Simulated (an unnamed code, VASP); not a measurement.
# SiO in VASP and in the unnamed code

```
Si O
1.0
    -2.02623    2.67441    3.19982
     2.02623   -2.67441    3.19982
     2.02623    2.67441   -3.19982
Si O
2 2
Direct
  0.09943 0.84943 0.25000
  0.90057 0.15057 0.75000
  0.00000 0.00000 0.00000
  0.50000 0.00000 0.50000
```

Alike in both runs: functional PBE; k mesh 14 × 14 × 14; occupations gaussian, width 0.1 eV; no spin polarisation.

The unnamed code relaxed the structure, and its values are those at the end. VASP's run is a single point on that final structure, the one shown.

|  | VASP | unnamed code |
| --- | --- | --- |
| version | VASP 6.6.1 | unnamed code |
| potentials or method | VASP PAW PBE potentials, release 64 (Si, O) | scalar-relativistic, plane waves, PAW |
| plane-wave cutoff (eV) | 520 | 420 |
| valence electrons in the cell | 20 | 20 |

|  | VASP | unnamed code | unnamed code less VASP |
| --- | --- | --- | --- |
| pressure (GPa) | 0.0 | 0.0 | +0.01 |
| rms of the force components (eV/Å) | 0.012 | 0.002 | -0.0100 |

The functional is the same, so the differences come from potentials, cutoffs and numerics.

Time and hardware:

|  | VASP | unnamed code |
| --- | --- | --- |
| wall time | not given | 28 s |
| run on | 1 core | 1 thread |
| processor | Intel Xeon 6975P-C (Granite Rapids) | Intel Xeon 6975P-C (Granite Rapids) |
| launch command | `mpirun -np 1 vasp_std > vasp.out` | `dft run input.yaml --threads 1 --pin off --max-ram 2560MiB --backend cpu --events-out ev --progress --plain --runs-dir out` |

Each time is that of a single run on a shared host, so it is rough. The unnamed code's time covers its whole relaxation, of 2 steps. The unnamed code was a development build. These times show the scale of the cost.
